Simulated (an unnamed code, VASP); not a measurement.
Two plane-wave programs on BN

File INCAR:

```
SYSTEM = BN
ALGO     = Normal         ! electronic algorithm
EDIFF    = 1E-6           ! SCF threshold, eV
ENCUT    = 600            ! plane-wave cutoff, eV
GGA      = PE             ! functional
GGA_COMPAT= .False.      
ISIF     = 2              ! what is computed and relaxed
ISMEAR   = 1              ! smearing method
LASPH    = .True.         ! aspherical terms in the spheres
LCHARG   = .False.        ! write CHGCAR
LREAL    = .False.        ! projectors in reciprocal space
LWAVE    = .False.        ! write WAVECAR
NBANDS   = 16             ! bands
NELM     = 120            ! most SCF steps
PREC     = Accurate       ! precision mode
SIGMA    = 0.05           ! smearing width, eV
```

File KPOINTS:

```
k-points
0
Gamma
  12 12 6
  0 0 0
```

Contents of POSCAR:

```
BN
1.0
    2.5545800960      0.0000000000      0.0000000000
   -1.2772900480      2.2123312591      0.0000000000
    0.0000000000      0.0000000000      4.2245145352
B N
2 2
Direct
    0.6666666667      0.3333333333      0.9998058547
    0.3333333333      0.6666666667      0.4998058547
    0.5785895692      0.3333333333      0.5719335876
    0.3333333333      0.6666666667      0.1251941453
```

Input for the unnamed code:

```yaml
crystal:
  lattice:
    - [2.554580096, 0.0, 0.0]
    - [-1.277290048, 2.2123312591, 0.0]
    - [0.0, 0.0, 4.2245145352]
  atoms:
    - { symbol: B, position: [0.6666666667, 0.3333333333, 0.9998058547] }
    - { symbol: B, position: [0.3333333333, 0.6666666667, 0.4998058547] }
    - { symbol: "N", position: [0.5785895692, 0.3333333333, 0.5719335876] }
    - { symbol: "N", position: [0.3333333333, 0.6666666667, 0.1251941453] }
basis:
  ecutwfc: 420
kpoints:
  mp_grid: { grid: [12, 12, 6] }
hamiltonian:
  xc: pbe
scf:
  occupations: { method: cold, width: 0.1 }
  lower_state_search: standard
output:
  forces: true
  eigenvalues: true
  stress: true
```

Alike in both runs: task single point; functional PBE; k mesh 12 × 12 × 6; no spin polarisation.

|  | VASP | unnamed code |
| --- | --- | --- |
| version | VASP 6.6.1 | unnamed code |
| potentials or method | VASP PAW PBE potentials, release 64 (B, N) | scalar-relativistic, plane waves, PAW |
| plane-wave cutoff (eV) | 600 | 420 |
| occupations | methfessel-paxton of order 1, width 0.05 eV | cold, width 0.1 eV |
| valence electrons in the cell | 16 | 16 |

```tsv
	VASP	unnamed code	unnamed code less VASP
gap on the k mesh at the Fermi level (eV)	4.23	4.24	+0.009
pressure (GPa)	19.8	19.9	+0.10
traceless stress, the component that is largest in VASP (GPa)	-20.15	-20.06	+0.091
rms of the force components (eV/Å)	4.274	4.272	-0.0020
```

Atom by atom the forces differ by 0.008 eV/Å (rms over components).

Time and hardware:

- unnamed code: 9.2 s of wall time on 2 threads of an Intel Xeon Platinum 8259CL (Skylake/Cascade Lake), started by `dft run input.yaml --threads 2 --pin off --max-ram 5120MiB --backend cpu --events-out ev --progress --plain --runs-dir out`.

Each run was timed once on a shared host, so it is rough. A run may also have computed things that aren't shown. The unnamed code was a development build.
